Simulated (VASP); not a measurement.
A run of VASP 6.6.1:

The input INCAR:

```
  PREC = Accurate
  ENCUT = 750
  EDIFF = 1E-6
  ISMEAR = 0
  SIGMA = 0.15
  LREAL = False
  LASPH = True
  NELM = 120
  ALGO = Normal
  ISIF = 2
  LWAVE = False
  LCHARG = False
  GGA = PE
  NBANDS = 13
  GGA_COMPAT = False
```

KPOINTS

```
Automatic mesh
0
Gamma
  6 6 3
```

The input POSCAR:

```
Li2O
1.0
    2.6121581033      0.0000000000      0.0000000000
    0.0000000000      2.6121581033      0.0000000000
    0.0000000000      0.0000000000      5.3234960593
Li O
2 1
Direct
    0.0000000000      0.0000000000      0.3260053810
    0.0000000000      0.0000000000      0.6739946190
    0.5000000000      0.5000000000      0.5000000000
```

Potentials or basis: VASP PAW PBE potentials, release 64 (Li_sv, O).

Launch:

```console
$ cat potpaw_PBE.64/Li_sv/POTCAR potpaw_PBE.64/O/POTCAR > POTCAR
$ mpirun -np 1 vasp_std > vasp.out
```

Hardware: 1 thread of Intel(R) Xeon(R) Platinum 8488C (Sapphire Rapids), with other jobs on the host.

Problem. How long does it take, and how much memory?

Solution. Run time: 13 s on 1 thread of Intel(R) Xeon(R) Platinum 8488C (Sapphire Rapids), with other jobs on the host, peak memory 0.16 GiB. Counts: scf iterations 17, k points 20.
